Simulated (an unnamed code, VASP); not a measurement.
**GaN: VASP beside the unnamed code**

```
Ga N
1.0
    -3.21843    0.00000    0.00000
    -1.60921   -2.78724    0.00000
     0.00000    0.00000   14.98606
Ga N
4 4
Cartesian
  -1.6092 -0.9291 1.6339
  -1.6092 -0.9291 6.8769
  -3.2184 -1.8582 9.4984
  -3.2184 -1.8582 4.2554
  -1.6092 -0.9291 8.8522
  -1.6092 -0.9291 3.6091
  -3.2184 -1.8582 0.9876
  -3.2184 -1.8582 6.2307
```

Alike in both runs: task single point; functional PBE; k mesh 10 × 10 × 3; occupations gaussian, width 0.05 eV; no spin polarisation.

|  | VASP | unnamed code |
| --- | --- | --- |
| version | VASP 6.6.1 | unnamed code |
| potentials or method | VASP PAW PBE potentials, release 64 (Ga_d, N), cutoff 520 eV | scalar-relativistic, plane waves, PAW |
| valence electrons in the cell | 72 | 72 |

The unnamed code gave:

| Quantity | Value |
| --- | --- |
| gap on the k mesh at the Fermi level (eV) | none |
| pressure (GPa) | -0.2 |
| traceless stress, the component that is largest in VASP (GPa) | 1.85 |
| rms of the force components (eV/Å) | 0.657 |

**Question.** What did VASP give for the same quantities?

**Answer.** gap on the k mesh at the Fermi level (eV): none; pressure (GPa): -0.1; traceless stress, the component that is largest in VASP (GPa): 1.77; rms of the force components (eV/Å): 0.656.

Atom by atom the forces differ by 0.006 eV/Å (rms over components). A gap of «none» marks a metal or a gap that the smearing closes.

How long it took:

|  | VASP | unnamed code |
| --- | --- | --- |
| wall time | not given | 18 s |
| run on | 1 core | 2 threads |
| processor | Intel Xeon 6975P-C (Granite Rapids) | Arm Neoverse V1 |
| launch command | `mpirun -np 1 vasp_std > vasp.out` | `dft run input.yaml --threads 2 --pin off --max-ram 5120MiB --backend cpu --events-out ev --progress --plain --runs-dir out` |

Each time is that of a single run on a host shared with other jobs, which can slow it. A time includes anything else that the run computed. The unnamed code was a development build.
